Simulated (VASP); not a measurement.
# In3TeMo3 (R-3m) in VASP: further runs, part 2 of 2

VASP 6.6.1. Earlier steps stand in the parts before.

## Step 3: Single point, PBE

INCAR reads:

```
SYSTEM = In3TeMo3
  ALGO = Normal
  EDIFF = 1E-6
  ENCUT = 500
  GGA = PE
  GGA_COMPAT = .False.
  ISIF = 2
  ISMEAR = 0
  LASPH = .True.
  LCHARG = .False.
  LREAL = .False.
  LWAVE = .False.
  NBANDS = 52
  NELM = 120
  PREC = Accurate
  SIGMA = 0.2
```

KPOINTS reads:

```
k-points
0
Gamma
  3 3 3
  0 0 0
```

POSCAR reads:

```
In3TeMo3
1.0
    2.8536611279      1.6475620203      5.3394014219
   -2.8536611279      1.6475620203      5.3394014219
    0.0000000000     -3.2951240407      5.3394014219
In Te Mo
3 1 3
Direct
    0.5000000000      0.0000000000      0.0000000000
    0.0000000000      0.0000000000      0.5000000000
    0.0000000000      0.5000000000      0.0000000000
    0.0000000000      0.0000000000      0.0000000000
    0.0000000000      0.5000000000      0.5000000000
    0.5000000000      0.5000000000      0.0000000000
    0.5000000000      0.0000000000      0.5000000000
```

Potentials or basis: VASP PAW PBE potentials, release 64 (In_d, Te, Mo_sv).

Run with:

```
cat potpaw_PBE.64/In_d/POTCAR potpaw_PBE.64/Te/POTCAR potpaw_PBE.64/Mo_sv/POTCAR > POTCAR
mpirun -np 1 vasp_std > vasp.out
```

OUTCAR:

```text
SYSTEM = In3TeMo3
   EDIFF = 1E-6
   ENCUT = 500
   GGA = PE
   ISIF = 2
   ISMEAR = 0
   LASPH = .True.
   LREAL = .False.
   NELM = 120
   PREC = Accurate

 ion  position               nearest neighbor table
   1  0.500  0.000  0.000-   2 2.85   2 2.85   3 2.85   3 2.85   7 3.14   7 3.14   6 3.14   4 3.14
                             6 3.14   4 3.14
   2  0.000  0.000  0.500-   1 2.85   3 2.85   3 2.85   1 2.85   4 3.14   4 3.14   7 3.14   5 3.14
                             5 3.14   7 3.14
   3  0.000  0.500  0.000-   2 2.85   2 2.85   1 2.85   1 2.85   5 3.14   5 3.14   6 3.14   4 3.14
                             4 3.14   6 3.14
   4  0.000  0.000  0.000-   5 2.85   7 2.85   5 2.85   7 2.85   6 2.85   6 2.85   2 3.14   2 3.14
                             1 3.14   1 3.14   3 3.14   3 3.14
   5  0.000  0.500  0.500-   4 2.85   6 2.85   4 2.85   6 2.85   7 2.85   7 2.85   3 3.14   3 3.14
                             2 3.14   2 3.14
   6  0.500  0.500  0.000-   5 2.85   7 2.85   7 2.85   5 2.85   4 2.85   4 2.85   3 3.14   3 3.14
                             1 3.14   1 3.14
   7  0.500  0.000  0.500-   4 2.85   6 2.85   6 2.85   4 2.85   5 2.85   5 2.85   1 3.14   1 3.14
                             2 3.14   2 3.14

  LATTYP: Found a trigonal (rhomboedric) cell.
 ALAT       =     6.2743166949
 COS(alpha) =     0.5862843756
[... 182 lines left out ...]
      1     -51.4916      2.00000
      2     -51.3912      2.00000
      3     -51.3912      2.00000
      4     -25.9402      2.00000
      5     -25.8028      2.00000
      6     -25.8028      2.00000
[... 319 lines left out ...]
     51      11.7488      0.00000
     52      11.9835      0.00000

------------------------ aborting loop because EDIFF is reached ----------------------------------------

  FORCE on cell =-STRESS in cart. coord.  units (eV):
  Direction    XX          YY          ZZ          XY          YZ          ZX
  --------------------------------------------------------------------------------------
  -------------------------------------------------------------------------------------
  Total       -0.1016215     -0.1016215      0.4815759      0.0000000     -0.0000000      0.0000000
  in kB       -1.0809565     -1.0809565      5.1225628      0.0000000     -0.0000000      0.0000000
  external PRESSURE =       0.9868832 kB  Pullay stress =       0.0000000 kB

 VOLUME and BASIS-vectors are now :
 -----------------------------------------------------------------------------
  energy-cutoff  :      500.00
  volume of cell :      150.62
      direct lattice vectors                 reciprocal lattice vectors
     2.853661128  1.647562020  5.339401422     0.175213516  0.101159571  0.062428970
    -2.853661128  1.647562020  5.339401422    -0.175213516  0.101159571  0.062428970
     0.000000000 -3.295124041  5.339401422     0.000000000 -0.202319141  0.062428970

 POSITION                                       TOTAL-FORCE (eV/Angst)
 -----------------------------------------------------------------------------------
      1.42683      0.82378      2.66970        -0.000000     -0.000000     -0.000000
      0.00000     -1.64756      2.66970        -0.000000      0.000000     -0.000000
     -1.42683      0.82378      2.66970        -0.000000      0.000000     -0.000000
      0.00000      0.00000      0.00000         0.000000      0.000000     -0.000000
     -1.42683     -0.82378      5.33940         0.000000     -0.000000      0.000000
      0.00000      1.64756      5.33940         0.000000      0.000000     -0.000000
      1.42683     -0.82378      5.33940        -0.000000     -0.000000     -0.000000
 -----------------------------------------------------------------------------------
    total drift:                                0.000000     -0.000000      0.000000

  FREE ENERGIE OF THE ION-ELECTRON SYSTEM (eV)
  ---------------------------------------------------
  free  energy   TOTEN  =       -37.7949114640 eV

  energy  without entropy=      -37.6227954142  energy(sigma->0) =      -37.70885344
```

OSZICAR:

```text
N       E                     dE             d eps       ncg     rms          rms(c)
DAV:   1     0.124699424212E+04    0.12470E+04   -0.43061E+04   672   0.204E+03
DAV:   2     0.112821630487E+03   -0.11342E+04   -0.11118E+04   648   0.615E+02
DAV:   3    -0.274917003928E+02   -0.14031E+03   -0.13448E+03   700   0.223E+02
DAV:   4    -0.389382336154E+02   -0.11447E+02   -0.10888E+02   856   0.559E+01
DAV:   5    -0.393934904422E+02   -0.45526E+00   -0.44958E+00   944   0.104E+01    0.183E+01
DAV:   6    -0.380511892643E+02    0.13423E+01   -0.69244E+00   724   0.118E+01    0.680E+00
DAV:   7    -0.378789389479E+02    0.17225E+00   -0.17972E+00   840   0.630E+00    0.401E+00
DAV:   8    -0.377969340834E+02    0.82005E-01   -0.42032E-01   784   0.269E+00    0.167E+00
DAV:   9    -0.377953199860E+02    0.16141E-02   -0.24509E-02   888   0.749E-01    0.550E-01
DAV:  10    -0.377948163913E+02    0.50359E-03   -0.55994E-03   808   0.403E-01    0.264E-01
DAV:  11    -0.377949136733E+02   -0.97282E-04   -0.29072E-04   880   0.944E-02    0.915E-02
DAV:  12    -0.377949139646E+02   -0.29131E-06   -0.78501E-05   800   0.512E-02    0.295E-02
DAV:  13    -0.377949117313E+02    0.22333E-05   -0.63113E-06   664   0.140E-02    0.638E-03
DAV:  14    -0.377949114640E+02    0.26733E-06   -0.80044E-07   416   0.739E-03
   1 F= -.37794911E+02 E0= -.37708853E+02  d E =-.172116E+00
```

It took 2.2 min on 1 thread of Intel Xeon 8259CL, shared host; peak memory 0.33 GiB.

What came out:

| Quantity | Value |
| --- | --- |
| Free energy | -37.7949 eV |
| Pressure | 0.1 GPa |
| Band gap on the k mesh | zero (an odd number of electrons rules out a gap without spin polarisation) |

Levels at points of the mesh, in eV from the Fermi level:
| k point | band 39 | band 40 | band 41 | band 42 | band 43 | band 44 | band 45 | band 46 | band 47 | band 48 |
| --- | --- | --- | --- | --- | --- | --- | --- | --- | --- | --- |
| (0.00, 0.00, 0.00) | -2.45 | -0.62 | -0.62 | -0.38 | -0.38 | 0.26 | 0.55 | 0.55 | 0.91 | 0.95 |

Caveat: the k points lie up to 0.44 Å⁻¹ apart, too coarse for converged energies and pressures of a metal; spin-orbit coupling is left out, which moves the levels of the heavy elements.

## Step 4: Single point, PBE

This run uses another cell than the first one, of 21.72 Å³/atom.

INCAR reads:

```
SYSTEM = In3TeMo3
ALGO = Normal
EDIFF = 1E-6
ENCUT = 500
GGA = PE
GGA_COMPAT = .False.
ISIF = 2
ISMEAR = 0
LASPH = .True.
LCHARG = .False.
LREAL = .False.
LWAVE = .False.
NBANDS = 52
NELM = 120
PREC = Accurate
SIGMA = 0.2
```

KPOINTS is that of step 3.

POSCAR reads:

```
In3TeMo3
1.0
    3.2729979484      1.8896662466      4.0973452889
   -3.2729979484      1.8896662466      4.0973452889
    0.0000000000     -3.7793324932      4.0973452889
In Te Mo
3 1 3
Direct
    0.0000000000      0.5000000000      0.5000000000
    0.5000000000      0.5000000000      0.0000000000
    0.5000000000      0.0000000000      0.5000000000
    0.0000000000      0.0000000000      0.0000000000
    0.5000000000      0.0000000000      0.0000000000
    0.0000000000      0.0000000000      0.5000000000
    0.0000000000      0.5000000000      0.0000000000
```

Run with:

```
cat potpaw_PBE.64/In_d/POTCAR potpaw_PBE.64/Te/POTCAR potpaw_PBE.64/Mo_sv/POTCAR > POTCAR
mpirun -np 1 vasp_std > vasp.out
```

Wall time 87 s (1 thread of Intel Xeon 8259CL, shared host); peak memory 0.27 GiB.

The run converged. Its results:

| Property | Result |
| --- | --- |
| Free energy | -39.1486 eV |
| Pressure | 0.3 GPa |
| Band gap on the k mesh | zero (an odd number of electrons rules out a gap without spin polarisation) |

Stress tensor (GPa, compression positive):
```
0.38 0.00 0.00
0.00 0.38 0.00
0.00 0.00 0.27
```

Levels at points of the mesh, in eV from the Fermi level:
| k point | band 39 | band 40 | band 41 | band 42 | band 43 | band 44 | band 45 | band 46 | band 47 | band 48 |
| --- | --- | --- | --- | --- | --- | --- | --- | --- | --- | --- |
| (0.00, 0.00, 0.00) | -1.25 | -0.42 | -0.42 | 0.59 | 0.59 | 0.63 | 0.66 | 0.66 | 0.80 | 0.80 |

Caveat: the k points lie up to 0.41 Å⁻¹ apart, too coarse for converged energies and pressures of a metal; spin-orbit coupling is left out, which moves the levels of the heavy elements.

## Step 5: Single point, PBE

This run uses another cell than the first one, of 21.88 Å³/atom.

INCAR reads:

```
SYSTEM = In3TeMo3
PREC = Accurate
ENCUT = 500
EDIFF = 1E-6
ISMEAR = 0
SIGMA = 0.2
LREAL = .FALSE.
LASPH = .TRUE.
NELM = 120
ALGO = Normal
ISIF = 2
LWAVE = .FALSE.
LCHARG = .FALSE.
GGA = PE
NBANDS = 52
GGA_COMPAT = .FALSE.
```

KPOINTS reads:

```
regular mesh
0
G
  3 3 3
  0 0 0
```

POSCAR reads:

```
In3TeMo3
1.0
    3.0825821458      1.7797296298      4.6523013229
   -3.0825821458      1.7797296298      4.6523013229
    0.0000000000     -3.5594592652      4.6523013208
In Te Mo
3 1 3
Direct
    0.0000000000      0.0000000000      0.5000000000
    0.5000000000      0.0000000000      0.0000000000
    0.0000000000      0.5000000000      0.0000000000
    0.5000000000      0.5000000000      0.5000000000
    0.3226627455      0.3226627455      0.3226627455
    0.6773372545      0.6773372545      0.6773372545
    0.0000000000      0.0000000000      0.0000000000
```

Potentials or basis: VASP PAW PBE potentials, release 64 (In_d, Te, Mo_sv).

Run with:

```
cat potpaw_PBE.64/In_d/POTCAR potpaw_PBE.64/Te/POTCAR potpaw_PBE.64/Mo_sv/POTCAR > POTCAR
mpirun -np 1 vasp_std > vasp.out
```

OUTCAR:

```text
SYSTEM = In3TeMo3
   PREC = Accurate
   ENCUT = 500
   EDIFF = 1E-6
   ISMEAR = 0
   LREAL = .FALSE.
   LASPH = .TRUE.
   NELM = 120
   ISIF = 2
   GGA = PE

 ion  position               nearest neighbor table
   1  0.000  0.000  0.500-   5 2.81   6 2.81   7 2.93   7 2.93   3 3.08   2 3.08   3 3.08   2 3.08
                             4 3.08   4 3.08
   2  0.500  0.000  0.000-   5 2.81   6 2.81   7 2.93   7 2.93   4 3.08   4 3.08   1 3.08   1 3.08
                             3 3.08   3 3.08
   3  0.000  0.500  0.000-   5 2.81   6 2.81   7 2.93   7 2.93   4 3.08   1 3.08   1 3.08   4 3.08
                             2 3.08   2 3.08
   4  0.500  0.500  0.500-   5 2.48   6 2.48   2 3.08   3 3.08   2 3.08   3 3.08   1 3.08   1 3.08

   5  0.323  0.323  0.323-   4 2.48   1 2.81   3 2.81   2 2.81
[... 524 lines left out ...]
  external PRESSURE =       2.0408633 kB  Pullay stress =       0.0000000 kB

 VOLUME and BASIS-vectors are now :
 -----------------------------------------------------------------------------
  energy-cutoff  :      500.00
  volume of cell :      153.14
      direct lattice vectors                 reciprocal lattice vectors
     3.082582146  1.779729630  4.652301323     0.162201679  0.093647183  0.071649128
    -3.082582146  1.779729630  4.652301323    -0.162201679  0.093647183  0.071649128
     0.000000000 -3.559459265  4.652301321     0.000000000 -0.187294366  0.071649128

 POSITION                                       TOTAL-FORCE (eV/Angst)
 -----------------------------------------------------------------------------------
      0.00000     -1.77973      2.32615         0.000000      0.000000      0.000000
      1.54129      0.88986      2.32615        -0.000000      0.000000      0.000000
     -1.54129      0.88986      2.32615         0.000000      0.000000      0.000000
      0.00000     -0.00000      6.97845        -0.000000      0.000000      0.000000
      0.00000     -0.00000      4.50337        -0.000000     -0.000000      0.005318
      0.00000     -0.00000      9.45353        -0.000000      0.000000     -0.005318
      0.00000      0.00000      0.00000        -0.000000     -0.000000      0.000000
 -----------------------------------------------------------------------------------
    total drift:                                0.000000     -0.000000      0.000000

  FREE ENERGIE OF THE ION-ELECTRON SYSTEM (eV)
  ---------------------------------------------------
  free  energy   TOTEN  =       -36.6777647796 eV

  energy  without entropy=      -36.5226043901  energy(sigma->0) =      -36.60018458
```

Run time: 2.4 min. Hardware: 1 thread of Intel Xeon 8259CL, shared host; peak memory 0.34 GiB.

What came out:

```
Free energy            : -36.6778 eV
Pressure               : 0.2 GPa
Largest force          : 0.005 eV/Å
Band gap on the k mesh : zero (an odd number of electrons rules out a gap without spin polarisation)
```

Forces in eV/Å, atoms in the order of the input:
```
In   0.000  0.000  0.000
In   0.000  0.000  0.000
In   0.000  0.000  0.000
Te   0.000  0.000  0.000
Mo   0.000  0.000  0.005
Mo   0.000  0.000 -0.005
Mo   0.000  0.000  0.000
```

Caveat: the k points lie up to 0.42 Å⁻¹ apart, too coarse for converged energies and pressures of a metal; spin-orbit coupling is left out, which moves the levels of the heavy elements.

## Step 6: The runs side by side

| cell | gap on the mesh (eV) | pressure (GPa) |
| --- | --- | --- |
| a = 6.289 Å, angles 53.9°, 7 atoms, atomic positions A | none | 0.0 |
| a = 6.274 Å, angles 54.1°, 7 atoms, atomic positions A | none | 0.1 |
| a = 5.574 Å, angles 71.9°, 7 atoms, atomic positions B | none | 0.3 |
| a = 5.858 Å, angles 63.5°, 7 atoms, atomic positions C | none | 0.2 |

Alike in all rows: task single point; level PBE; potentials or basis VASP PAW PBE potentials, release 64 (In_d, Te, Mo_sv); no spin polarisation; k mesh 3 × 3 × 3; cutoff (eV) 500; smearing gaussian 0.2 eV.

Caveats: all runs use coarse meshes; spin-orbit coupling is left out, which moves the levels of the heavy elements.

Absolute energies hang on the potentials; compare differences alone.
